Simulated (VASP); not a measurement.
# Hf (Im-3m) in VASP: a series of runs

The runs below take Hf through single point, with PBEsol.

Everything below comes from runs of VASP 6.6.1. Logs are shortened: lines on timing, memory, paths and dates and some standing lists are left out, and cuts for length are marked.

## 1. The cell of the first run

The structure is cubic, space group Im-3m (No. 229). Conventional cell: a = 3.395 Å, b = 3.395 Å, c = 3.395 Å, α = 90.00°, β = 90.00°, γ = 90.00°. Within 3.9 Å of Hf (site symmetry m-3m) lie 14 Hf at 2.94 to 3.39 Å.

This isn't the form of Hf at room conditions, which is hcp.

## 2. Single point, PBEsol (19.56 Å³/atom)

File INCAR:

```
PREC = Accurate
ENCUT = 500
EDIFF = 1E-6
ISMEAR = 0
SIGMA = 0.05
LREAL = False
LASPH = True
NELM = 120
ALGO = Normal
ISIF = 2
LWAVE = False
LCHARG = False
GGA = PS
NBANDS = 11
GGA_COMPAT = False
```

File KPOINTS:

```
regular mesh
0
Gamma
  18 18 18
```

File POSCAR:

```
Hf
1.0
   -1.6974635789      1.6974635789      1.6974635789
    1.6974635789     -1.6974635789      1.6974635789
    1.6974635789      1.6974635789     -1.6974635789
Hf
1
Direct
    0.0000000000      0.0000000000      0.0000000000
```

Potentials or basis: VASP PAW PBE potentials, release 64 (Hf_pv).

Run with:

```
$ cat potpaw_PBE.64/Hf_pv/POTCAR > POTCAR
$ mpirun -np 1 vasp_std > vasp.out
```

OUTCAR:

```text
PREC = Accurate
   ENCUT = 500
   EDIFF = 1E-6
   ISMEAR = 0
   LREAL = False
   LASPH = True
   NELM = 120
   ISIF = 2
   GGA = PS

 ion  position               nearest neighbor table
   1  0.000  0.000  0.000-

  LATTYP: Found a body centered cubic cell.
 ALAT       =     3.3949271578

  Lattice vectors:

 A1 = (  -1.6974635789,   1.6974635789,   1.6974635789)
 A2 = (   1.6974635789,  -1.6974635789,   1.6974635789)
 A3 = (   1.6974635789,   1.6974635789,  -1.6974635789)

Analysis of symmetry for initial positions (statically):
=====================================================================
 Subroutine PRICEL returns:
 Original cell was already a primitive cell.

 Routine SETGRP: Setting up the symmetry group for a
 body centered cubic supercell.

 Subroutine GETGRP returns: Found 48 space group operations
 (whereof 48 operations were pure point group operations)
 out of a pool of 48 trial point group operations.

The static configuration has the point symmetry O_h .

Analysis of symmetry for dynamics (positions and initial velocities):
=====================================================================
 Subroutine PRICEL returns:
 Original cell was already a primitive cell.

 Routine SETGRP: Setting up the symmetry group for a
 body centered cubic supercell.

 Subroutine GETGRP returns: Found 48 space group operations
 (whereof 48 operations were pure point group operations)
 out of a pool of 48 trial point group operations.

The dynamic configuration has the point symmetry O_h .

 Subroutine INISYM returns: Found 48 space group operations
 (whereof 48 operations are pure point group operations),
 and found     1 'primitive' translations

----------------------------------------------------------------------------------------

                                     Primitive cell

  volume of cell :      19.5642

  direct lattice vectors                    reciprocal lattice vectors
    -1.697463579  1.697463579  1.697463579     0.000000000  0.294557130  0.294557130
     1.697463579 -1.697463579  1.697463579     0.294557130  0.000000000  0.294557130
     1.697463579  1.697463579 -1.697463579     0.294557130  0.294557130  0.000000000

  length of vectors
     2.940093163  2.940093163  2.940093163     0.416566688  0.416566688  0.416566688

  position of ions in fractional coordinates (direct lattice)
     0.000000000  0.000000000  0.000000000

  ion indices of the primitive-cell ions
   primitive index   ion index
                 1           1

----------------------------------------------------------------------------------------

 KPOINTS: regular mesh

Automatic generation of k-mesh.
 Grid dimensions read from file:
 generate k-points for:   18   18   18

 Generating k-lattice:

  Cartesian coordinates                     Fractional coordinates (reciprocal lattice)
     0.000000000  0.016364285  0.016364285     0.055555556  0.000000000  0.000000000
     0.016364285  0.000000000  0.016364285     0.000000000  0.055555556  0.000000000
     0.016364285  0.016364285  0.000000000     0.000000000  0.000000000  0.055555556

  Length of vectors
     0.023142594  0.023142594  0.023142594

  Shift w.r.t. Gamma in fractional coordinates (k-lattice)
     0.000000000  0.000000000  0.000000000

 Subroutine IBZKPT returns following result:
 ===========================================

 Found    195 irreducible k-points:

 Following reciprocal coordinates:
            Coordinates               Weight
  0.000000  0.000000  0.000000      1.000000
  0.055556  0.000000  0.000000     12.000000
  0.111111  0.000000  0.000000     12.000000
  0.166667  0.000000  0.000000     12.000000
  0.222222  0.000000  0.000000     12.000000
  0.277778  0.000000  0.000000     12.000000
[... 16 lines left out ...]
  0.333333  0.111111 -0.000000     48.000000
  0.388889  0.111111  0.000000     48.000000
 [... further k-points ...]
   k-points           NKPTS =    195   k-points in BZ     NKDIM =    195   number of bands    NBANDS=     11
   number of dos      NEDOS =    301   number of ions     NIONS =      1
   total plane-waves  NPLWV =  13824
   dimension x,y,z NGX =    24 NGY =   24 NGZ =   24
   dimension x,y,z NGXF=    48 NGYF=   48 NGZF=   48
   ions per type =               1
   NGX,Y,Z   is equivalent  to a cutoff of  13.57, 13.57, 13.57 a.u.
   NGXF,Y,Z  is equivalent  to a cutoff of  27.14, 27.14, 27.14 a.u.
 SYSTEM =  unknown system
   PREC   = accura    normal or accurate (medium, high low for compatibility)
   ISTART =      0    job   : 0-new  1-cont  2-samecut
   ICHARG =      2    charge: 1-file 2-atom 10-const
   ISPIN  =      1    spin polarized calculation?
   LNONCOLLINEAR =      F non collinear calculations
   LSORBIT =      F    spin-orbit coupling
   LASPH  =      T    aspherical Exc in radial PAW
   ENCUT  =  500.0 eV  36.75 Ry    6.06 a.u.   5.36  5.36  5.36*2*pi/ulx,y,z
   NELM   =    120;   NELMIN=  2; NELMDL= -5     # of ELM steps
   EDIFF  = 0.1E-05   stopping-criterion for ELM
   LREAL  =      F    real-space projection
   EDIFFG = 0.1E-04   stopping-criterion for IOM
   NSW    =      0    number of steps for IOM
   IBRION =     -1    ionic relax: 0-MD 1-quasi-New 2-CG
   NFREE  =      0    steps in history (QN), initial steepest desc. (CG)
   ISIF   =      2    stress and relaxation
   ISYM   =      2    0-nonsym 1-usesym 2-fastsym
   POTIM  = 0.5000    time-step for ionic-motion
   TEBEG  =    0.0;   TEEND  =   0.0 temperature during run
   PSTRESS=    0.0 pullay stress
   NELECT =      10.0000    total number of electrons
   NUPDOWN=      -1.0000    fix difference up-down
   EMIN   =  10.00;   EMAX   =-10.00  energy-range for DOS
   EFERMI =   0.00;   METHOD = LEGACY
   ISMEAR =     0;   SIGMA  =   0.05  broadening in eV -4-tet -1-fermi 0-gaus
   EFERMI_NEDOS =   21; number of points for ismear=-14 and -15
   IALGO  =     38    algorithm
   IMIX   =      4    mixing-type and parameters
     AMIX     =   0.40;   BMIX     =  1.00
     AMIX_MAG =   1.60;   BMIX_MAG =  1.00
  volume/ion in A,a.u.               =      19.56       132.03
  Fermi-wavevector in a.u.,A,eV,Ry     =   1.308944  2.473545 23.311326  1.713334
  Thomas-Fermi vector in A             =   2.439576
   LORBIT       =      0    0 simple, 1 ext, 2 COOP (PROOUT), +10 PAW based schemes
   GGA     = PS    functional components
   LHFCALC =     F    Hartree Fock is set to
   AEXX    =    0.0000 exact exchange contribution
   IVDW    =     0    specifies the selected vdW correction
   LEPSILON=     F    determine dielectric tensor
   LRPA    =     F    only Hartree local field effects (RPA)
 non-spin polarized calculation
 Gauss-broadening in eV      SIGMA  =   0.05
  energy-cutoff  :      500.00
  volume of cell :       19.56
 maximum number of plane-waves:       531
 NGX is ok and might be reduce to    24

 number of electron      10.0000001 magnetization

 Free energy of the ion-electron system (eV)
  ---------------------------------------------------
  ext. energy  EPLUGINS =         0.00000000
  ---------------------------------------------------
  free energy    TOTEN  =       -10.28577143 eV

  energy without entropy =      -10.28329981  energy(sigma->0) =      -10.28453562

 E-fermi :   5.3225     XC(G=0): -12.0179

 val. band max:        5.3186543344   @ k =  -0.3889   0.3889   0.1111
 cond. band min:       5.3229970261   @ k =   0.2778   0.1667   0.0556
 fundamental gap:      0.0043426917
 Fermi energy:         5.3224738716

 k-point     1 :       0.0000    0.0000    0.0000
  band No.  band energies     occupation
      1     -23.9011      2.00000
      2     -23.9011      2.00000
      3     -23.9011      2.00000
      4      -2.1061      2.00000
      5       6.9527      0.00000
      6       6.9527      0.00000
      7       6.9527      0.00000
      8      10.1539      0.00000
      9      10.1539      0.00000
     10      19.0845      0.00000
     11      19.3295      0.00000

 k-point     2 :       0.0556    0.0000    0.0000
  band No.  band energies     occupation
      1     -23.9437      2.00000
      2     -23.9138      2.00000
      3     -23.9014      2.00000
      4      -1.9704      2.00000
      5       6.8542      0.00000
      6       6.9176      0.00000
      7       7.0866      0.00000
      8       9.9819      0.00000
      9      10.1497      0.00000
     10      19.0847      0.00000
     11      19.4675      0.00000

 k-point     3 :       0.1111    0.0000    0.0000
  band No.  band energies     occupation
      1     -24.0646      2.00000
      2     -23.9501      2.00000
      3     -23.9023      2.00000
      4      -1.5773      2.00000
      5       6.5854      0.00000
      6       6.7732      0.00000
      7       7.4847      0.00000
      8       9.6415      0.00000
      9      10.1474      0.00000
     10      19.0836      0.00000
     11      19.8261      0.00000

 k-point     4 :       0.1667    0.0000    0.0000
  band No.  band energies     occupation
      1     -24.2454      2.00000
      2     -24.0053      2.00000
      3     -23.9038      2.00000
      4      -0.9710      2.00000
      5       6.2094      0.00000
      6       6.4613      0.00000
      7       8.1356      0.00000
      8       9.4390      0.00000
      9      10.1729      0.00000
     10      19.0821      0.00000
     11      20.1924      0.00000

 k-point     5 :       0.2222    0.0000    0.0000
  band No.  band energies     occupation
      1     -24.4600      2.00000
      2     -24.0721      2.00000
      3     -23.9055      2.00000
      4      -0.2310      2.00000
      5       5.7945      0.00000
      6       6.0554      0.00000
      7       9.0199      0.00000
      8       9.4903      0.00000
      9      10.2536      0.00000
     10      19.0789      0.00000
     11      20.1218      0.00000
[... 211 lines left out ...]
 k-point    21 :       0.2222    0.1111    0.0000
  band No.  band energies     occupation
      1     -24.7087      2.00000
      2     -24.1563      2.00000
      3     -23.9587      2.00000
      4       0.8568      2.00000
      5       5.3047      1.38562
      6       5.5380      0.00000
      7       9.2855      0.00000
      8      10.6107      0.00000
      9      10.8361      0.00000
     10      19.0525      0.00000
     11      19.5366      0.00000

 k-point    22 :       0.2778    0.1111    0.0000
  band No.  band energies     occupation
      1     -24.8783      2.00000
      2     -24.2351      2.00000
      3     -23.9629      2.00000
      4       1.4680      2.00000
      5       5.0158      2.00000
      6       5.5001      0.00000
      7       9.5765      0.00000
      8      10.9818      0.00000
      9      11.8346      0.00000
     10      18.4408      0.00000
     11      19.0862      0.00000

 k-point    23 :       0.3333    0.1111   -0.0000
  band No.  band energies     occupation
      1     -25.0126      2.00000
      2     -24.2997      2.00000
      3     -23.9659      2.00000
      4       1.8016      2.00000
      5       4.8088      2.00000
      6       5.8183      0.00000
      7       9.8356      0.00000
      8      11.1091      0.00000
      9      13.0792      0.00000
     10      17.6365      0.00000
     11      18.6677      0.00000

 k-point    24 :       0.3889    0.1111    0.0000
  band No.  band energies     occupation
      1     -25.0985      2.00000
      2     -24.3419      2.00000
      3     -23.9677      2.00000
      4       1.9086      2.00000
      5       4.6789      2.00000
      6       6.3036      0.00000
      7       9.8926      0.00000
      8      11.2913      0.00000
      9      14.1462      0.00000
     10      17.0123      0.00000
     11      17.7572      0.00000

 [... further k-points ...]

------------------------ aborting loop because EDIFF is reached ----------------------------------------

  FORCE on cell =-STRESS in cart. coord.  units (eV):
  Direction    XX          YY          ZZ          XY          YZ          ZX
  --------------------------------------------------------------------------------------
  -------------------------------------------------------------------------------------
  Total        1.2177563      1.2177563      1.2177563     -0.0000000     -0.0000000      0.0000000
  in kB       99.7262724     99.7262724     99.7262724     -0.0000000     -0.0000000      0.0000000
  external PRESSURE =      99.7262724 kB  Pullay stress =       0.0000000 kB

 VOLUME and BASIS-vectors are now :
 -----------------------------------------------------------------------------
  energy-cutoff  :      500.00
  volume of cell :       19.56
      direct lattice vectors                 reciprocal lattice vectors
    -1.697463579  1.697463579  1.697463579     0.000000000  0.294557130  0.294557130
     1.697463579 -1.697463579  1.697463579     0.294557130  0.000000000  0.294557130
     1.697463579  1.697463579 -1.697463579     0.294557130  0.294557130  0.000000000

 POSITION                                       TOTAL-FORCE (eV/Angst)
 -----------------------------------------------------------------------------------
      0.00000      0.00000      0.00000         0.000000     -0.000000      0.000000
 -----------------------------------------------------------------------------------
    total drift:                                0.000000      0.000000     -0.000000

  FREE ENERGIE OF THE ION-ELECTRON SYSTEM (eV)
  ---------------------------------------------------
  free  energy   TOTEN  =       -10.2857714321 eV

  energy  without entropy=      -10.2832998133  energy(sigma->0) =      -10.28453562
```

Wall time 28 s (1 thread of Intel Xeon 8481C, shared host); peak memory 0.17 GiB.

What came out:

```yaml
Free_energy: -10.2858 eV
Pressure: 10.0 GPa
Band_gap_on_the_k_mesh: zero (bands 5 and 6 overlap by 2.39 eV)
```

Caveat: the cell stands under pressure; the PAW data sets were made with another functional, which shifts forces and pressure a little; spin-orbit coupling is left out, which moves the levels of the heavy elements.

(Part 1 of 2 ends here.)

The gap in the log of VASP goes by the Fermi energy; the results here count the filled bands.